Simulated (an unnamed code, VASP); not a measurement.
**GeS: VASP beside the unnamed code**

File POSCAR:

```
GeS
1.0
   10.4700000000      0.0000000000      0.0000000000
    0.0000000000      3.6410000000      0.0000000000
    0.0000000000      0.0000000000      4.2970000000
Ge S
4 4
Direct
    0.6209137674      0.2500000000      0.3719700080
    0.8790862326      0.7500000000      0.8719700080
    0.1209137674      0.2500000000      0.1280299920
    0.3790862326      0.7500000000      0.6280299920
    0.8505546875      0.2500000000      0.4973846626
    0.6494453125      0.7500000000     -0.0026153374
    0.3505546875      0.2500000000      1.0026153374
    0.1494453125      0.7500000000      0.5026153374
```

Contents of INCAR.step1:

```
PREC = Accurate ; ENCUT = 450
ISMEAR = -1 ; SIGMA = 0.02
LREAL = False ; LASPH = True
NELM = 120 ; NBANDS = 50
GGA = PE ; ALGO = Normal
EDIFF = 1E-5 ; LWAVE = True
LCHARG = False ; GGA_COMPAT = False
KPAR = 4
```

Contents of INCAR.step2:

```
PREC = Accurate ; ENCUT = 450
EDIFF = 1E-8 ; ISMEAR = -1
SIGMA = 0.02 ; LREAL = False
LASPH = True ; NELM = 120
ALGO = Normal ; ISIF = 2
LWAVE = False ; LCHARG = False
METAGGA = R2SCAN ; LMIXTAU = True
LEFG = True ; NBANDS = 50
ISTART = 1 ; GGA_COMPAT = False
KPAR = 4
```

File KPOINTS:

```
regular mesh
0
Gamma
  5 12 10
```

Input for the unnamed code:

```yaml
crystal:
  lattice:
    - [10.47, 0.0, 0.0]
    - [0.0, 3.641, 0.0]
    - [0.0, 0.0, 4.297]
  atoms:
    - { symbol: Ge, position: [0.6209137674, 0.25, 0.371970008] }
    - { symbol: Ge, position: [0.8790862326, 0.75, 0.871970008] }
    - { symbol: Ge, position: [0.1209137674, 0.25, 0.128029992] }
    - { symbol: Ge, position: [0.3790862326, 0.75, 0.628029992] }
    - { symbol: S, position: [0.8505546875, 0.25, 0.4973846626] }
    - { symbol: S, position: [0.6494453125, 0.75, -0.0026153374] }
    - { symbol: S, position: [0.3505546875, 0.25, 1.0026153374] }
    - { symbol: S, position: [0.1494453125, 0.75, 0.5026153374] }
kpoints:
  mp_grid: { grid: [5, 12, 10] }
scf:
  occupations: { method: fermi_dirac, width: 0.02 }
hamiltonian:
  xc: r2scan
  pseudopotentials: { kind: paw }
output:
  forces: true
  stress: true
  populations: true
  efg:
    quadrupole_moments_barn: { Ge: -0.196, S: -0.0694 }
    contact_densities: true
  write_density: true
  write_potential: true
  elf: true
  volumetric_format: npy
```

Alike in both runs: task electric field gradients; functional r2SCAN; k mesh 5 × 12 × 10; occupations fermi-dirac, width 0.02 eV; no spin polarisation.

|  | VASP | unnamed code |
| --- | --- | --- |
| version | VASP 6.6.1 | unnamed code |
| potentials or method | VASP PAW PBE potentials, release 64 (Ge_d, S) | plane-wave PAW, scalar-relativistic |
| plane-wave cutoff (eV) | 450 | 500 |
| valence electrons in the cell | 80 | 80 |

```tsv
	VASP	unnamed code	unnamed code less VASP
gap on the k mesh at the Fermi level (eV)	1.22	1.22	+0.002
pressure (GPa)	0.2	0.5	+0.30
traceless stress, the component that is largest in VASP (GPa)	0.24	0.21	-0.027
rms of the force components (eV/Å)	0.155	0.158	+0.0023
size of Vzz on the site where it differs most (V/Å²)	79.7	85.0	+5.35
```

VASP's potentials were made for PBE, not for r2SCAN. Atom by atom the forces differ by 0.003 eV/Å (rms over components).

Cost of the runs:

|  | VASP | unnamed code |
| --- | --- | --- |
| wall time | not given | 145 s |
| run on | 4 cores (one MPI rank each) | 1 thread |
| processor | virtual AMD Turin | Intel Xeon Platinum 8259CL (Skylake/Cascade Lake) |
| launch command | `mpirun -np 4 vasp_std > vasp.out` | `dft run input.yaml --threads 1 --pin off --max-ram 3072MiB --backend cpu --events-out ev --progress --plain --runs-dir out` |

Each time is that of a single run on a shared host, so it is rough. A time includes anything else that the run computed. The unnamed code was a development build. These times show the scale of the cost.
